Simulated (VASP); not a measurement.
Set up this calculation in VASP 6.6.1, as the native input.

| Item | Value |
| --- | --- |
| Task | single point |
| Functional | PBEsol |
| Potentials or basis | VASP PAW PBE potentials, release 64 (Zr_sv, Si) |
| Cutoff | 520 eV |
| k mesh | 6 × 6 × 12 |
| Occupations | gaussian, width 0.15 eV |
| Spin | no spin polarisation |
| Dipole correction | no |
| Further INCAR settings | ALGO = Fast; EDIFF = 1e-06; NBANDS = 55 |

The structure of Zr3Si2 lies in POSCAR:

```
Zr3Si2
1.0
    7.0655778226      0.0000000000      0.0000000000
    0.0000000000      7.0655778226      0.0000000000
    0.0000000000      0.0000000000      3.6444907344
Zr Si
6 4
Direct
    0.1744786440      0.6744786440      0.5000000000
    0.8255213560      0.3255213560      0.5000000000
    0.3255213560      0.1744786440      0.5000000000
    0.6744786440      0.8255213560      0.5000000000
   -0.0538543657      0.0174551443      0.0000000000
    0.5000000000      0.5000000000      0.0000000000
    0.6223900172      0.1223900172      0.0000000000
    0.3776099828      0.8776099828      0.0000000000
    0.8776099828      0.6223900172      0.0000000000
    0.1223900172      0.3776099828      0.0000000000
```

This cell differs from its parent crystal: atom 5 (Zr) moved +0.400 Å towards its neighbour atom 7 (Si) at 2.805 Å.

These files were run (other wordings do the same):

INCAR

```
SYSTEM = Zr3Si2
ALGO     = Fast           ! electronic algorithm
EDIFF    = 1E-6           ! SCF threshold, eV
ENCUT    = 520            ! plane-wave cutoff, eV
GGA      = PS             ! functional
ISIF     = 2              ! what is computed and relaxed
ISMEAR   = 0              ! smearing method
LASPH    = .TRUE.         ! aspherical terms in the spheres
LCHARG   = .FALSE.        ! write CHGCAR
LREAL    = .FALSE.        ! projectors in reciprocal space
LWAVE    = .FALSE.        ! write WAVECAR
NBANDS   = 55             ! bands
NELM     = 60             ! most SCF steps
PREC     = Accurate       ! precision mode
SIGMA    = 0.15           ! smearing width, eV
```

KPOINTS

```
k-points
0
G
  6 6 12
  0 0 0
```

Potentials or basis: VASP PAW PBE potentials, release 64 (Zr_sv, Si).

Launch:

```bash
$ cat potpaw_PBE.64/Zr_sv/POTCAR potpaw_PBE.64/Si/POTCAR > POTCAR
$ mpirun -np 1 vasp_std > vasp.out
```

Results of the run:

```
Pressure               : 2.4 GPa
Largest force          : 5.728 eV/Å
Band gap on the k mesh : zero (bands 44 and 45 overlap by 1.16 eV)
```

Caveat: the cell differs from its parent crystal (atom 5 (Zr) moved +0.400 Å towards its neighbour atom 7 (Si) at 2.805 Å); the PAW data sets were made with another functional, which shifts forces and pressure a little.

Wall time 63 min on 1 thread of Intel(R) Xeon(R) 6975P-C (Granite Rapids), on a shared host, peak memory 0.98 GiB.
